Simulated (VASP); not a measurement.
# ZrN (v.cut) in VASP: single point with PBE

Aim: the single point of ZrN (v.cut) with PBE.

Everything below comes from runs of VASP 6.6.1. Logs are shortened: lines on timing, memory, paths and dates and some standing lists are left out, and cuts for length are marked.

**1. The cell of the first run**

The cell holds a slab with vacuum, 12 atoms: a = 3.249 Å, b = 3.249 Å, c = 25.488 Å, α = 90.00°, β = 90.00°, γ = 90.00°.

**2. Single point, PBE**

INCAR

```
SYSTEM = ZrN
ALGO     = Normal         ! electronic algorithm
DIPOL    = 0.5 0.5 0.500
EDIFF    = 1E-6           ! SCF threshold, eV
ENCUT    = 520            ! plane-wave cutoff, eV
GGA      = PE             ! functional
IDIPOL   = 3            
ISIF     = 2              ! what is computed and relaxed
ISMEAR   = 1              ! smearing method
LASPH    = .True.         ! aspherical terms in the spheres
LCHARG   = .False.        ! write CHGCAR
LDIPOL   = .True.       
LREAL    = .False.        ! projectors in reciprocal space
LWAVE    = .False.        ! write WAVECAR
NBANDS   = 63             ! bands
NELM     = 100            ! most SCF steps
PREC     = Accurate       ! precision mode
SIGMA    = 0.1            ! smearing width, eV
```

KPOINTS

```
k-points
0
Gamma
  12 12 1
  0 0 0
```

POSCAR

```
ZrN
1.0
    3.2492474845      0.0000000000      0.0000000000
    0.0000000000      3.2492474845      0.0000000000
    0.0000000000      0.0000000000     25.4878247293
Zr N
6 6
Direct
    0.0000000000      0.0000000000      0.2746409344
    0.5000000000      0.5000000000      0.3647845607
    0.0000000000      0.0000000000      0.4549281869
    0.5000000000      0.5000000000      0.5450718131
    0.0000000000      0.0000000000      0.6352154393
    0.5000000000      0.5000000000      0.7253590656
    0.5000000000      0.5000000000      0.2746409344
    0.0000000000      0.0000000000      0.3647845607
    0.5000000000      0.5000000000      0.4549281869
    0.0000000000      0.0000000000      0.5450718131
    0.5000000000      0.5000000000      0.6352154393
    0.0000000000      0.0000000000      0.7253590656
```

Potentials or basis: VASP PAW PBE potentials, release 64 (Zr_sv, N).

Launch:

```console
$ cat potpaw_PBE.64/Zr_sv/POTCAR potpaw_PBE.64/N/POTCAR > POTCAR
$ mpirun -np 1 vasp_std > vasp.out
```

OUTCAR:

```text
SYSTEM = ZrN
   EDIFF = 1E-6
   ENCUT = 520
   GGA = PE
   ISIF = 2
   ISMEAR = 1
   LASPH = .True.
   LREAL = .False.
   NELM = 100
   PREC = Accurate

 ion  position               nearest neighbor table
   1  0.000  0.000  0.275-   7 2.30   7 2.30   7 2.30   7 2.30   8 2.30   2 3.25   2 3.25   2 3.25
                             2 3.25
   2  0.500  0.500  0.365-   8 2.30   8 2.30   8 2.30   8 2.30   9 2.30   7 2.30   3 3.25   3 3.25
                             3 3.25   3 3.25   1 3.25   1 3.25   1 3.25   1 3.25
   3  0.000  0.000  0.455-   9 2.30   9 2.30   9 2.30   9 2.30   8 2.30  10 2.30   2 3.25   2 3.25
                             2 3.25   2 3.25   4 3.25   4 3.25   4 3.25   4 3.25
   4  0.500  0.500  0.545-  10 2.30  10 2.30  10 2.30  10 2.30  11 2.30   9 2.30   5 3.25   5 3.25
                             5 3.25   5 3.25   3 3.25   3 3.25   3 3.25   3 3.25
   5  0.000  0.000  0.635-  11 2.30  11 2.30  11 2.30  11 2.30  10 2.30  12 2.30   4 3.25   4 3.25
                             4 3.25   4 3.25   6 3.25   6 3.25   6 3.25   6 3.25
   6  0.500  0.500  0.725-  12 2.30  12 2.30  12 2.30  12 2.30  11 2.30   5 3.25   5 3.25   5 3.25
                             5 3.25
   7  0.500  0.500  0.275-   1 2.30   1 2.30   1 2.30   1 2.30   2 2.30
   8  0.000  0.000  0.365-   2 2.30   2 2.30   2 2.30   2 2.30   3 2.30   1 2.30
   9  0.500  0.500  0.455-   3 2.30   3 2.30   3 2.30   3 2.30   2 2.30   4 2.30
  10  0.000  0.000  0.545-   4 2.30   4 2.30   4 2.30   4 2.30   5 2.30   3 2.30
  11  0.500  0.500  0.635-   5 2.30   5 2.30   5 2.30   5 2.30   4 2.30   6 2.30
  12  0.000  0.000  0.725-   6 2.30   6 2.30   6 2.30   6 2.30   5 2.30

  LATTYP: Found a simple tetragonal cell.
 ALAT       =     3.2492474845
 C/A-ratio  =     7.8442238860

  Lattice vectors:

 A1 = (   3.2492474845,   0.0000000000,   0.0000000000)
 A2 = (   0.0000000000,   3.2492474845,   0.0000000000)
 A3 = (   0.0000000000,   0.0000000000,  25.4878247293)

Analysis of symmetry for initial positions (statically):
=====================================================================
 Subroutine PRICEL returns:
 Original cell was already a primitive cell.

 Routine SETGRP: Setting up the symmetry group for a
 simple tetragonal supercell.

 Subroutine GETGRP returns: Found 16 space group operations
 (whereof  8 operations were pure point group operations)
 out of a pool of 16 trial point group operations.

The static configuration has the point symmetry C_4v.
 The point group associated with its full space group is D_4h.

Analysis of symmetry for dynamics (positions and initial velocities):
=====================================================================
 Subroutine PRICEL returns:
 Original cell was already a primitive cell.

 Routine SETGRP: Setting up the symmetry group for a
 simple tetragonal supercell.

 Subroutine GETGRP returns: Found 16 space group operations
 (whereof  8 operations were pure point group operations)
 out of a pool of 16 trial point group operations.
[... 149 lines left out ...]
   AEXX    =    0.0000 exact exchange contribution
   IVDW    =     0    specifies the selected vdW correction
   LEPSILON=     F    determine dielectric tensor
   LRPA    =     F    only Hartree local field effects (RPA)
 non-spin polarized calculation
 Methfessel and Paxton  Order N= 1 SIGMA  =   0.10
  energy-cutoff  :      520.00
  volume of cell :      269.09
 maximum number of plane-waves:      7312
   NGX = 13   NGY = 13   NGZ = 95

 dipolmoment           0.000000      0.000000     -0.000000 electrons x Angstroem

 number of electron     101.9999997 magnetization

 dipolmoment           0.000000      0.000000      0.000000 electrons x Angstroem

 Free energy of the ion-electron system (eV)
  ---------------------------------------------------
  ext. energy  EPLUGINS =         0.00000000
  ---------------------------------------------------
  free energy    TOTEN  =      -120.09339391 eV

  energy without entropy =     -120.09586699  energy(sigma->0) =     -120.09421827

 E-fermi :   5.4128     XC(G=0):  -7.5818

 val. band max:        5.4009456277   @ k =   0.0833   0.0000   0.0000
 cond. band min:       5.4275797543   @ k =   0.2500   0.0000   0.0000
 fundamental gap:      0.0266341266
 Fermi energy:         5.4128495366

 k-point     1 :       0.0000    0.0000    0.0000
  band No.  band energies     occupation
      1     -44.4579      2.00000
      2     -44.4579      2.00000
      3     -44.2140      2.00000
      4     -44.1398      2.00000
      5     -44.0590      2.00000
      6     -44.0428      2.00000
[... 1573 lines left out ...]
     62       8.9247      0.00000
     63       9.1173      0.00000

 [... further k-points ...]

------------------------ aborting loop because EDIFF is reached ----------------------------------------

 vacuum level on the upper side and lower side of the slab       (xc-potential included)         0.225         0.225

  FORCE on cell =-STRESS in cart. coord.  units (eV):
  Direction    XX          YY          ZZ          XY          YZ          ZX
  --------------------------------------------------------------------------------------
  -------------------------------------------------------------------------------------
  Total       -5.5280200     -5.5280200     -3.4180750      0.0000000      0.0000000      0.0000000
  in kB      -32.9140887    -32.9140887    -20.3513779      0.0000000      0.0000000      0.0000000
  external PRESSURE =     -28.7265185 kB  Pullay stress =       0.0000000 kB

 VOLUME and BASIS-vectors are now :
 -----------------------------------------------------------------------------
  energy-cutoff  :      520.00
  volume of cell :      269.09
      direct lattice vectors                 reciprocal lattice vectors
     3.249247485  0.000000000  0.000000000     0.307763568  0.000000000  0.000000000
     0.000000000  3.249247485  0.000000000     0.000000000  0.307763568  0.000000000
     0.000000000  0.000000000 25.487824729     0.000000000  0.000000000  0.039234419

 POSITION                                       TOTAL-FORCE (eV/Angst)
 -----------------------------------------------------------------------------------
      0.00000      0.00000      7.00000         0.000000      0.000000      1.674865
      1.62462      1.62462      9.29756        -0.000000      0.000000      0.048512
      0.00000      0.00000     11.59513         0.000000      0.000000     -0.083918
      1.62462      1.62462     13.89269        -0.000000      0.000000      0.083918
      0.00000      0.00000     16.19026         0.000000      0.000000     -0.048512
      1.62462      1.62462     18.48782         0.000000     -0.000000     -1.674865
      1.62462      1.62462      7.00000         0.000000     -0.000000     -0.926251
      0.00000      0.00000      9.29756         0.000000      0.000000     -0.846299
      1.62462      1.62462     11.59513        -0.000000      0.000000      0.162816
      0.00000      0.00000     13.89269         0.000000     -0.000000     -0.162816
      1.62462      1.62462     16.19026         0.000000      0.000000      0.846299
      0.00000      0.00000     18.48782         0.000000      0.000000      0.926251
 -----------------------------------------------------------------------------------
    total drift:                                0.000000     -0.000000      0.000000

  FREE ENERGIE OF THE ION-ELECTRON SYSTEM (eV)
  ---------------------------------------------------
  free  energy   TOTEN  =      -120.0933939072 eV

  energy  without entropy=     -120.0958669880  energy(sigma->0) =     -120.09421827

 vacuum level on the upper side and lower side of the slab         7.904         7.904
```

It took 19 min on 1 thread of Intel Xeon Platinum 8488C (Sapphire Rapids), shared host; peak memory 0.51 GiB.

Results:

* Free energy: -120.0934 eV
* Largest force: 1.675 eV/Å
* Band gap on the k mesh: zero (band 51 reaches 7.27 eV, above the bottom of band 52 at 3.62 eV)

Forces on the atoms (eV/Å):
```
Zr   0.000  0.000  1.675
Zr   0.000  0.000  0.049
Zr   0.000  0.000 -0.084
Zr   0.000  0.000  0.084
Zr   0.000  0.000 -0.049
Zr   0.000  0.000 -1.675
N    0.000  0.000 -0.926
N    0.000  0.000 -0.846
N    0.000  0.000  0.163
N    0.000  0.000 -0.163
N    0.000  0.000  0.846
N    0.000  0.000  0.926
```

Levels at points of the mesh, in eV from the Fermi level:
```
           k point  band 48  band 49  band 50  band 51  band 52  band 53  band 54  band 55
(0.00, 0.00, 0.00)    -2.58    -2.48    -2.48    -2.45    -1.80    -1.12    -0.62    -0.15
(0.50, 0.00, 0.00)    -4.54     1.07     1.07     1.86     1.86     1.87     1.87     2.11
(0.50, 0.50, 0.00)    -3.00    -2.54    -2.54    -1.48    -1.48    -0.21    -0.21     1.26
```
